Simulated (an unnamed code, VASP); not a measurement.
One calculation of ZnS, two programs

POSCAR

```
ZnS
1.0
    0.0000000000      2.7046500000      2.7046500000
    2.7046500000      0.0000000000      2.7046500000
    2.7046500000      2.7046500000      0.0000000000
Zn S
1 1
Direct
   -0.0831900616     -0.0831900616      0.0243658049
    0.7500000000      0.7500000000      0.7500000000
```

File INCAR.step1:

```
SYSTEM = ZnS
  PREC = Accurate
  ENCUT = 520
  ISMEAR = 0
  SIGMA = 0.05
  LREAL = .False.
  LASPH = .True.
  NELM = 100
  NBANDS = 16
  GGA = PE
  ALGO = Normal
  EDIFF = 1E-4
  LWAVE = .True.
  LCHARG = .False.
```

The input INCAR.step2:

```
SYSTEM = ZnS
  PREC = Accurate
  ENCUT = 520
  EDIFF = 1E-7
  ISMEAR = 0
  SIGMA = 0.05
  LREAL = .False.
  LASPH = .True.
  NELM = 100
  ALGO = Normal
  ISIF = 2
  LWAVE = .False.
  LCHARG = .False.
  METAGGA = R2SCAN
  LMIXTAU = .True.
  NBANDS = 16
  ISTART = 1
```

KPOINTS

```
regular mesh
0
Gamma
  8 8 8
  0 0 0
```

Input for the unnamed code:

```yaml
crystal:
  lattice:
    - [0.0, 2.70465, 2.70465]
    - [2.70465, 0.0, 2.70465]
    - [2.70465, 2.70465, 0.0]
  atoms:
    - { symbol: Zn, position: [-0.0831900616, -0.0831900616, 0.0243658049] }
    - { symbol: S, position: [0.75, 0.75, 0.75] }
basis:
  ecutwfc: 500
kpoints:
  mp_grid: { grid: [8, 8, 8] }
hamiltonian:
  xc: r2scan
scf:
  occupations: { method: gaussian, width: 0.05 }
output:
  forces: true
  stress: true
  eigenvalues: true
```

Alike in both runs: task single point; functional r2SCAN; k mesh 8 × 8 × 8; occupations gaussian, width 0.05 eV; no spin polarisation.

|  | VASP | unnamed code |
| --- | --- | --- |
| version | VASP 6.6.1 | unnamed code |
| potentials or method | VASP PAW PBE potentials, release 64 (Zn, S) | scalar-relativistic, plane waves, PAW |
| plane-wave cutoff (eV) | 520 | 500 |
| valence electrons in the cell | 18 | 18 |

The unnamed code gave:

* gap on the k mesh at the Fermi level (eV): 2.52
* least direct gap on the mesh (eV): 2.52
* pressure (GPa): 11.1
* traceless stress, the component that is largest in VASP (GPa): 17.09
* rms of the force components (eV/Å): 3.707

Question: Estimate VASP's values.

Answer: gap on the k mesh at the Fermi level (eV): 2.53; least direct gap on the mesh (eV): 2.53; pressure (GPa): 11.5; traceless stress, the component that is largest in VASP (GPa): 17.39; rms of the force components (eV/Å): 3.754.

VASP's potentials were made for PBE, not for r2SCAN. Atom by atom the forces differ by 0.047 eV/Å (rms over components). With one functional, cell and mesh, what is left measures potentials, basis and numerics.

Run times:

- unnamed code: 20 s of wall time on 1 thread of an Arm Neoverse V1, started by `dft run input.yaml --threads 1 --pin off --max-ram 2560MiB --backend cpu --events-out ev --progress --plain --runs-dir out`.

Each time is that of a single run on a shared host, so it is rough. A time includes anything else that the run computed. The unnamed code was a development build.
